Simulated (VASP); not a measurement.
# BaB2 (P6/mmm) in VASP: further runs

Runs on BaB2. Level: PBE. Tasks: relaxation of shape and atoms at fixed volume.

Program: VASP 6.6.1. These are calculated values, not measurements. Logs are shortened: lines on timing, memory, paths and dates and some standing lists are left out, and cuts for length are marked.

### Step 1. The cell of the first run

Symmetry: P6/mmm, No. 191, hexagonal system. Conventional cell: a = 3.331 Å, b = 3.331 Å, c = 5.088 Å, α = 90.00°, β = 90.00°, γ = 120.00°. Within 4.2 Å of Ba (site symmetry 6/mmm) lie 12 B at 3.19 Å and 6 Ba at 3.33 Å. Within 2.6 Å of B (site symmetry -6m2) lie 3 B at 1.92 Å.

### Step 2. Relaxation of shape and atoms at fixed volume, PBE (16.30 Å³/atom)

File INCAR:

```
PREC = Accurate
ENCUT = 600
EDIFF = 1E-7
ISMEAR = 0
SIGMA = 0.05
LREAL = F
LASPH = T
NELM = 100
ALGO = Normal
ISIF = 4
LWAVE = F
LCHARG = F
GGA = PE
IBRION = 2
NSW = 60
EDIFFG = -0.01
```

File KPOINTS:

```
Automatic mesh
0
Gamma
  12 12 8
```

File POSCAR:

```
BaB2
1.0
    3.3313430087      0.0000000000      0.0000000000
   -1.6656715044      2.8850276742      0.0000000000
    0.0000000000      0.0000000000      5.0881830619
Ba B
1 2
Direct
    0.0000000000      0.0000000000      0.0000000000
    0.3333333333      0.6666666667      0.5000000000
    0.6666666667      0.3333333333      0.5000000000
```

Potentials or basis: VASP PAW PBE potentials, release 64 (Ba_sv, B).

Run with:

```bash
$ cat potpaw_PBE.64/Ba_sv/POTCAR potpaw_PBE.64/B/POTCAR > POTCAR
$ mpirun -np 1 vasp_std > vasp.out
```

OUTCAR:

```text
PREC = Accurate
   ENCUT = 600
   EDIFF = 1E-7
   ISMEAR = 0
   LREAL = F
   LASPH = T
   NELM = 100
   ISIF = 4
   GGA = PE
   IBRION = 2
   NSW = 60
   EDIFFG = -0.01

 ion  position               nearest neighbor table
   1  0.000  0.000  0.000-   2 3.19   3 3.19   2 3.19   3 3.19   2 3.19   2 3.19   3 3.19   3 3.19
                             3 3.19   3 3.19   2 3.19   2 3.19
   2  0.333  0.667  0.500-   3 1.92   3 1.92   3 1.92   1 3.19   1 3.19   1 3.19   1 3.19   1 3.19
                             1 3.19
   3  0.667  0.333  0.500-   2 1.92   2 1.92   2 1.92   1 3.19   1 3.19   1 3.19   1 3.19   1 3.19
                             1 3.19

  LATTYP: Found a hexagonal cell.
 ALAT       =     3.3313430087
 C/A-ratio  =     1.5273669054

  Lattice vectors:

 A1 = (   3.3313430087,   0.0000000000,   0.0000000000)
 A2 = (  -1.6656715044,   2.8850276742,   0.0000000000)
 A3 = (   0.0000000000,   0.0000000000,   5.0881830619)

Analysis of symmetry for initial positions (statically):
=====================================================================
 Subroutine PRICEL returns:
 Original cell was already a primitive cell.

 Routine SETGRP: Setting up the symmetry group for a
 hexagonal supercell.

 Subroutine GETGRP returns: Found 24 space group operations
 (whereof 24 operations were pure point group operations)
 out of a pool of 24 trial point group operations.

The static configuration has the point symmetry D_6h.

Analysis of symmetry for dynamics (positions and initial velocities):
=====================================================================
 Subroutine PRICEL returns:
 Original cell was already a primitive cell.

 Routine SETGRP: Setting up the symmetry group for a
 hexagonal supercell.

 Subroutine GETGRP returns: Found 24 space group operations
 (whereof 24 operations were pure point group operations)
 out of a pool of 24 trial point group operations.

The dynamic configuration has the point symmetry D_6h.

 Subroutine INISYM returns: Found 24 space group operations
 (whereof 24 operations are pure point group operations),
 and found     1 'primitive' translations

----------------------------------------------------------------------------------------

                                     Primitive cell

  volume of cell :      48.9026

  direct lattice vectors                    reciprocal lattice vectors
     3.331343009  0.000000000  0.000000000     0.300179236  0.173308563  0.000000000
    -1.665671504  2.885027674  0.000000000     0.000000000  0.346617126  0.000000000
     0.000000000  0.000000000  5.088183062     0.000000000  0.000000000  0.196533809

  length of vectors
     3.331343009  3.331343009  5.088183062     0.346617126  0.346617126  0.196533809

  position of ions in fractional coordinates (direct lattice)
     0.000000000  0.000000000  0.000000000
     0.333333333  0.666666667  0.500000000
     0.666666667  0.333333333  0.500000000

  ion indices of the primitive-cell ions
   primitive index   ion index
                 1           1
                 2           2
                 3           3

----------------------------------------------------------------------------------------

 KPOINTS: Automatic mesh

Automatic generation of k-mesh.
 Grid dimensions read from file:
 generate k-points for:   12   12    8

 Generating k-lattice:

  Cartesian coordinates                     Fractional coordinates (reciprocal lattice)
     0.025014936  0.014442380  0.000000000     0.083333333  0.000000000  0.000000000
     0.000000000  0.028884760  0.000000000     0.000000000  0.083333333  0.000000000
     0.000000000  0.000000000  0.024566726     0.000000000  0.000000000  0.125000000

  Length of vectors
     0.028884760  0.028884760  0.024566726

  Shift w.r.t. Gamma in fractional coordinates (k-lattice)
     0.000000000  0.000000000  0.000000000

 Subroutine IBZKPT returns following result:
 ===========================================

 Found     95 irreducible k-points:

 Following reciprocal coordinates:
            Coordinates               Weight
  0.000000  0.000000  0.000000      1.000000
  0.083333 -0.000000  0.000000      6.000000
  0.166667  0.000000  0.000000      6.000000
  0.250000  0.000000  0.000000      6.000000
  0.333333  0.000000  0.000000      6.000000
  0.416667  0.000000  0.000000      6.000000
[... 16 lines left out ...]
  0.250000  0.000000  0.125000     12.000000
  0.333333  0.000000  0.125000     12.000000
 [... further k-points ...]
   k-points           NKPTS =     95   k-points in BZ     NKDIM =     95   number of bands    NBANDS=     12
   number of dos      NEDOS =    301   number of ions     NIONS =      3
   total plane-waves  NPLWV =  32928
   dimension x,y,z NGX =    28 NGY =   28 NGZ =   42
   dimension x,y,z NGXF=    56 NGYF=   56 NGZF=   84
   ions per type =               1   2
   NGX,Y,Z   is equivalent  to a cutoff of  13.97, 13.97, 13.72 a.u.
   NGXF,Y,Z  is equivalent  to a cutoff of  27.95, 27.95, 27.45 a.u.
 SYSTEM =  unknown system
   PREC   = accura    normal or accurate (medium, high low for compatibility)
   ISTART =      0    job   : 0-new  1-cont  2-samecut
   ICHARG =      2    charge: 1-file 2-atom 10-const
   ISPIN  =      1    spin polarized calculation?
   LNONCOLLINEAR =      F non collinear calculations
   LSORBIT =      F    spin-orbit coupling
   LASPH  =      T    aspherical Exc in radial PAW
   ENCUT  =  600.0 eV  44.10 Ry    6.64 a.u.   6.65  6.65 10.16*2*pi/ulx,y,z
   NELM   =    100;   NELMIN=  2; NELMDL= -5     # of ELM steps
   EDIFF  = 0.1E-06   stopping-criterion for ELM
   LREAL  =      F    real-space projection
   EDIFFG = -.1E-01   stopping-criterion for IOM
   NSW    =     60    number of steps for IOM
   IBRION =      2    ionic relax: 0-MD 1-quasi-New 2-CG
   NFREE  =      1    steps in history (QN), initial steepest desc. (CG)
   ISIF   =      4    stress and relaxation
   ISYM   =      2    0-nonsym 1-usesym 2-fastsym
   POTIM  = 0.5000    time-step for ionic-motion
   TEBEG  =    0.0;   TEEND  =   0.0 temperature during run
   PSTRESS=    0.0 pullay stress
   NELECT =      16.0000    total number of electrons
   NUPDOWN=      -1.0000    fix difference up-down
   EMIN   =  10.00;   EMAX   =-10.00  energy-range for DOS
   EFERMI =   0.00;   METHOD = LEGACY
   ISMEAR =     0;   SIGMA  =   0.05  broadening in eV -4-tet -1-fermi 0-gaus
   EFERMI_NEDOS =   21; number of points for ismear=-14 and -15
   IALGO  =     38    algorithm
   IMIX   =      4    mixing-type and parameters
     AMIX     =   0.40;   BMIX     =  1.00
     AMIX_MAG =   1.60;   BMIX_MAG =  1.00
  volume/ion in A,a.u.               =      16.30       110.00
  Fermi-wavevector in a.u.,A,eV,Ry     =   1.128074  2.131750 17.314097  1.272550
  Thomas-Fermi vector in A             =   2.264762
   LORBIT       =      0    0 simple, 1 ext, 2 COOP (PROOUT), +10 PAW based schemes
   GGA     = PE    functional components
   LHFCALC =     F    Hartree Fock is set to
   AEXX    =    0.0000 exact exchange contribution
   IVDW    =     0    specifies the selected vdW correction
   LEPSILON=     F    determine dielectric tensor
   LRPA    =     F    only Hartree local field effects (RPA)
 conjugate gradient relaxation of ions
 non-spin polarized calculation
 Gauss-broadening in eV      SIGMA  =   0.05
  energy-cutoff  :      600.00
  volume of cell :       48.90
 maximum number of plane-waves:      1677
 NGX is ok and might be reduce to    28
   NGX = 13   NGY = 13   NGZ = 21

 number of electron      16.0000000 magnetization

 Free energy of the ion-electron system (eV)
  ---------------------------------------------------
  ext. energy  EPLUGINS =         0.00000000
  ---------------------------------------------------
  free energy    TOTEN  =       -14.01619651 eV

  energy without entropy =      -14.01447585  energy(sigma->0) =      -14.01533618

 E-fermi :   4.1290     XC(G=0): -10.4423

 val. band max:        4.1218901550   @ k =   0.3333   0.0000   0.5000
 cond. band min:       4.1292658729   @ k =   0.3333   0.3333   0.2500
 fundamental gap:      0.0073757179
 Fermi energy:         4.1290102044

 k-point     1 :       0.0000    0.0000    0.0000
  band No.  band energies     occupation
      1     -24.1446      2.00000
      2      -9.3096      2.00000
      3      -7.4469      2.00000
      4      -7.4469      2.00000
      5      -5.4440      2.00000
      6       3.1766      2.00000
      7       4.1959      0.05853
      8       4.7229      0.00000
      9       4.7229      0.00000
     10       7.9492      0.00000
     11       7.9492      0.00000
     12       9.9785      0.00000

 k-point     2 :       0.0833   -0.0000    0.0000
  band No.  band energies     occupation
      1     -24.1004      2.00000
      2      -9.2558      2.00000
      3      -7.7793      2.00000
      4      -7.5126      2.00000
      5      -5.3090      2.00000
      6       3.1181      2.00000
      7       4.2142      0.01595
      8       4.5758      0.00000
      9       4.6178      0.00000
     10       7.5122      0.00000
     11       8.1267      0.00000
     12      10.4829      0.00000

 k-point     3 :       0.1667    0.0000    0.0000
  band No.  band energies     occupation
      1     -23.9763      2.00000
      2      -9.1037      2.00000
      3      -8.5715      2.00000
      4      -7.6853      2.00000
      5      -4.9641      2.00000
      6       2.9370      2.00000
      7       3.0999      2.00000
      8       4.3112      0.00000
      9       5.1627      0.00000
     10       7.1441      0.00000
     11       8.7998      0.00000
     12       9.6088      0.00000
[... 286 lines left out ...]
 k-point    23 :       0.2500    0.0000    0.1250
  band No.  band energies     occupation
      1     -23.7980      2.00000
      2      -9.4960      2.00000
      3      -8.9403      2.00000
      4      -7.9056      2.00000
      5      -4.3246      2.00000
      6       1.7119      2.00000
      7       2.7200      2.00000
      8       3.8703      2.00000
      9       4.6587      0.00000
     10       8.0022      0.00000
     11       8.6498      0.00000
     12       9.9323      0.00000

 k-point    24 :       0.3333    0.0000    0.1250
  band No.  band energies     occupation
      1     -23.6096      2.00000
      2     -10.3215      2.00000
      3      -8.6894      2.00000
      4      -8.1131      2.00000
      5      -3.7014      2.00000
      6       0.4447      2.00000
      7       2.4654      2.00000
      8       3.4913      2.00000
      9       3.9760      1.99998
     10       7.4323      0.00000
     11       9.5321      0.00000
     12      10.0790      0.00000

 [... further k-points ...]
[... 5 lines left out ...]
  --------------------------------------------------------------------------------------
  -------------------------------------------------------------------------------------
  Total       -1.1396291     -1.1396291     -1.1836009      0.0000000      0.0000000     -0.0000000
  in kB      -37.3372277    -37.3372277    -38.7778573      0.0000000      0.0000000     -0.0000000
  external PRESSURE =     -37.8174375 kB  Pullay stress =       0.0000000 kB

 VOLUME and BASIS-vectors are now :
 -----------------------------------------------------------------------------
  energy-cutoff  :      600.00
  volume of cell :       48.90
      direct lattice vectors                 reciprocal lattice vectors
     3.331343009  0.000000000  0.000000000     0.300179236  0.173308563  0.000000000
    -1.665671504  2.885027674  0.000000000     0.000000000  0.346617126  0.000000000
     0.000000000  0.000000000  5.088183062     0.000000000  0.000000000  0.196533809

 POSITION                                       TOTAL-FORCE (eV/Angst)
 -----------------------------------------------------------------------------------
      0.00000      0.00000      0.00000         0.000000      0.000000     -0.000000
     -0.00000      1.92335      2.54409         0.000000     -0.000000     -0.000000
      1.66567      0.96168      2.54409        -0.000000      0.000000      0.000000
 -----------------------------------------------------------------------------------
    total drift:                               -0.000000      0.000000      0.000000

  FREE ENERGIE OF THE ION-ELECTRON SYSTEM (eV)
  ---------------------------------------------------
  free  energy   TOTEN  =       -14.0161965072 eV

  energy  without entropy=      -14.0144758546  energy(sigma->0) =      -14.01533618

 reached required accuracy - stopping structural energy minimisation
```

It took 27 s on 1 thread of Intel Xeon 6975P-C (Granite Rapids), shared host; peak memory 0.23 GiB.

What came out:

- Free energy: -14.0162 eV
- Pressure after relaxing: -3.8 GPa
- Band gap on the k mesh: zero (bands 8 and 9 overlap by 2.06 eV)

Stress tensor (GPa, compression positive):
```
-3.73  0.00  0.00
 0.00 -3.73  0.00
 0.00  0.00 -3.88
```

Final structure:
```yaml
crystal:
  lattice:
    - [3.33134, 0.00000, 0.00000]
    - [-1.66567, 2.88503, 0.00000]
    - [0.00000, 0.00000, 5.08818]
  atoms:
    - { symbol: Ba, position: [0.00000, 0.00000, 0.00000] }
    - { symbol: B, position: [0.33333, 0.66667, 0.50000] }
    - { symbol: B, position: [0.66667, 0.33333, 0.50000] }
```

Levels at points of the mesh, in eV from the Fermi level:
```
           k point  band 4  band 5  band 6  band 7  band 8  band 9  band 10  band 11  band 12
(0.00, 0.00, 0.00)  -11.58   -9.57   -0.95    0.07    0.59    0.59     3.82     3.82     5.85
(0.50, 0.00, 0.00)  -12.44   -6.34   -5.71   -2.32   -0.91   -0.69     2.66     5.16     5.40
(0.00, 0.00, 0.50)  -11.57   -8.08   -3.20    0.73    0.89    0.89     3.16     3.16     5.30
(0.50, 0.00, 0.50)  -12.43   -7.11   -4.86   -1.37   -1.30    0.59     3.04     3.05     4.82
```

Caveat: spin-orbit coupling is left out, which moves the levels of the heavy elements.

### Step 3. Relaxation of shape and atoms at fixed volume, PBE (16.76 Å³/atom)

This run uses another cell than the first one, of 16.76 Å³/atom.

Changes to INCAR since step 2:

```diff
@@ -2,3 +2,3 @@
 ENCUT = 600
-EDIFF = 1E-7
+EDIFF = 1E-6
 ISMEAR = 0
@@ -7,3 +7,3 @@
 LASPH = T
-NELM = 100
+NELM = 60
 ALGO = Normal
```

File KPOINTS:

```
regular mesh
0
Gamma
  12 12 8
```

File POSCAR:

```
BaB2
1.0
    3.3621905324      0.0000000000      0.0000000000
   -1.6810952662      2.9117424134      0.0000000000
    0.0000000000      0.0000000000      5.1352985487
Ba B
1 2
Direct
    0.0000000000      0.0000000000      0.0000000000
    0.3333333333      0.6666666667      0.5000000000
    0.6666666667      0.3333333333      0.5000000000
```

Potentials or basis: VASP PAW PBE potentials, release 64 (Ba_sv, B).

Run with:

```bash
$ cat potpaw_PBE.64/Ba_sv/POTCAR potpaw_PBE.64/B/POTCAR > POTCAR
$ mpirun -np 1 vasp_std > vasp.out
```

It took 36 s on 1 thread of Intel Xeon 6975P-C (Granite Rapids), shared host; peak memory 0.23 GiB.

It converged, with:

```yaml
Free_energy: -13.9752 eV
Energy_gained_by_relaxing: 0.0 meV/atom
Ionic_steps: 2
Pressure_after_relaxing: -5.8 GPa
Band_gap_on_the_k_mesh: zero (bands 8 and 9 overlap by 1.96 eV)
```

Final structure:
```
CELL_PARAMETERS angstrom
3.36332 0.00000 0.00000
-1.68166 2.91272 0.00000
0.00000 0.00000 5.13186
ATOMIC_POSITIONS crystal
Ba 0.00000 0.00000 0.00000
B 0.33333 0.66667 0.50000
B 0.66667 0.33333 0.50000
```

Levels at points of the mesh, in eV from the Fermi level:
```csv
k point,band 6,band 7,band 8,band 9,band 10,band 11
"(0.00, 0.00, 0.00)",-1.00,-0.02,0.57,0.57,3.74,3.74
"(0.50, 0.00, 0.00)",-5.64,-2.24,-0.90,-0.65,2.60,4.97
"(0.00, 0.00, 0.50)",-3.18,0.69,0.86,0.86,3.10,3.10
"(0.50, 0.00, 0.50)",-4.84,-1.34,-1.27,0.55,2.99,3.01
```

Caveat: spin-orbit coupling is left out, which moves the levels of the heavy elements.

The gap in the log of VASP goes by the Fermi energy; the results here count the filled bands.